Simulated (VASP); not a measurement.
Write the native input for VASP 6.6.1 that does the following.

| Property | Result |
| --- | --- |
| Task | relaxation of cell and atoms |
| Functional | PBE |
| Potentials or basis | VASP PAW PBE potentials, release 64 (Ti_sv, C) |
| Cutoff | 600 eV |
| k mesh | 6 × 6 × 4 |
| Occupations | gaussian, width 0.1 eV |
| Spin | no spin polarisation |
| Dipole correction | no |
| Further INCAR settings | ALGO = Normal; EDIFF = 1e-07; IBRION = 2; EDIFFG = -0.04; NSW = 90; ISIF = 3 |

The structure of Ti2C lies in POSCAR:

```
Ti2C
1.0
    3.6988973999      0.0000000000      0.0000000000
    0.0000000000      3.6988973999      0.0000000000
    0.0000000000      0.0000000000      5.6437835828
Ti C
4 2
Direct
    0.0000000000      0.0000000000      0.0000000000
    0.5000000000      0.5000000000      0.0000000000
    0.0000000000      0.5000000000      0.2700000000
    0.5000000000      0.0000000000      0.7300000000
    0.0000000000      0.5000000000      0.7000000000
    0.5000000000      0.0000000000      0.3000000000
```

The input as run:

INCAR

```
ALGO = Normal ; EDIFF = 1E-7
EDIFFG = -0.04 ; ENCUT = 600
GGA = PE ; GGA_COMPAT = F
IBRION = 2 ; ISIF = 3
ISMEAR = 0 ; LASPH = T
LCHARG = F ; LREAL = F
LWAVE = F ; NELM = 120
NELMIN = 4 ; NSW = 90
PREC = Accurate ; SIGMA = 0.1
```

KPOINTS

```
k-points
0
Gamma
  6 6 4
```

Potentials or basis: VASP PAW PBE potentials, release 64 (Ti_sv, C).

Launch:

```bash
$ cat potpaw_PBE.64/Ti_sv/POTCAR potpaw_PBE.64/C/POTCAR > POTCAR
$ mpirun -np 1 vasp_std > vasp.out
```

It gave:

The relaxed volume is 11.62 Å³/atom and the relaxed cell is a = 3.317 Å, b = 3.317 Å, c = 6.334 Å, α = 90.00°, β = 90.00°, γ = 90.00°. The space group after relaxing (to 0.05 Å) is P4/nmm (No. 129). The energy gained by relaxing is 1319.0 meV/atom and the ionic steps are 12. The pressure after relaxing is 0.0 GPa, the largest force after relaxing is 0.029 eV/Å and the band gap on the k mesh is zero (band 28 reaches 10.39 eV, above the bottom of band 29 at 9.41 eV).

Wall time 12 min on 1 thread of Intel(R) Xeon(R) Platinum 8488C (Sapphire Rapids) (shared host), peak memory 0.25 GiB.
